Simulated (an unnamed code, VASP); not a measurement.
# Two plane-wave programs on TlPdCl3

INCAR

```
SYSTEM = TlPdCl3
  PREC = Accurate
  ENCUT = 600
  EDIFF = 1E-7
  ISMEAR = 0
  SIGMA = 0.1
  LREAL = .False.
  LASPH = .True.
  NELM = 100
  ALGO = Normal
  ISIF = 3
  LWAVE = .False.
  LCHARG = .False.
  GGA = PE
  IBRION = 2
  NSW = 90
  EDIFFG = -0.04
```

Contents of KPOINTS:

```
regular mesh
0
Gamma
  4 4 4
  0 0 0
```

The input POSCAR:

```
TlPdCl3
1.0
    4.6069915000      0.0000000000      0.0000000000
    0.0000000000      4.6069915000      0.0000000000
    0.0000000000      0.0000000000      4.6069915000
Tl Pd Cl
1 1 3
Direct
    0.5000000000      0.5000000000      0.5000000000
    0.0000000000      0.0000000000      0.0000000000
    0.0000000000      0.5000000000      0.5000000000
    0.5000000000      0.0000000000      0.5000000000
    0.5000000000      0.5000000000      0.0000000000
```

Input for the unnamed code:

```yaml
crystal:
  lattice:
    - [4.6069915, 0.0, 0.0]
    - [0.0, 4.6069915, 0.0]
    - [0.0, 0.0, 4.6069915]
  atoms:
    - { symbol: Tl, position: [0.5, 0.5, 0.5] }
    - { symbol: Pd, position: [0.0, 0.0, 0.0] }
    - { symbol: Cl, position: [0.0, 0.5, 0.5] }
    - { symbol: Cl, position: [0.5, 0.0, 0.5] }
    - { symbol: Cl, position: [0.5, 0.5, 0.0] }
basis:
  ecutwfc: 420
kpoints:
  mp_grid: { grid: [4, 4, 4] }
hamiltonian:
  xc: pbe
scf:
  occupations: { method: gaussian, width: 0.1 }
  lower_state_search: "off"
output:
  forces: true
  stress: true
  eigenvalues: true
relax:
  adjacent_minimum: "off"
  f_tol: 0.04
  max_steps: 70
  cell: { stress_tol: 0.4 }
```

Alike in both runs: task relaxation of cell and atoms; functional PBE; k mesh 4 × 4 × 4; occupations gaussian, width 0.1 eV; no spin polarisation.

```csv
,VASP,unnamed code
version,VASP 6.6.1,unnamed code
potentials or method,"VASP PAW PBE potentials, release 64 (Tl_d, Pd, Cl), cutoff 600 eV","scalar-relativistic, plane waves, PAW"
valence electrons in the cell,44,52
```

VASP gave:

* gap on the k mesh at the Fermi level, each at its own relaxed structure (eV): none
* relaxed volume (Å³/atom): 30.71
* relaxed length of the cell vector where the two differ most in proportion (Å): 5.355

Question: Which values does the unnamed code return?

Answer: gap on the k mesh at the Fermi level, each at its own relaxed structure (eV): none; relaxed volume (Å³/atom): 30.26; relaxed length of the cell vector where the two differ most in proportion (Å): 5.329.

A gap of «none» marks a metal or a gap that the smearing closes. VASP's potentials hold 44 valence electrons a cell and the unnamed code's 52, so a difference there can come from the potentials and not from the codes.

Neither program's run includes spin-orbit coupling. Noted on VASP's run: the volume moved by over 15 %.

How long it took:

- unnamed code: 10 s of wall time on 1 thread of an Intel Xeon 6975P-C (Granite Rapids), started by `dft run input.yaml --threads 1 --pin off --max-ram 2048MiB --backend cpu --events-out ev --progress --plain --runs-dir out`.

Each run was timed once on a host shared with other jobs, which can slow it. The unnamed code's time covers its whole relaxation, of 8 steps. The unnamed code was a development build.
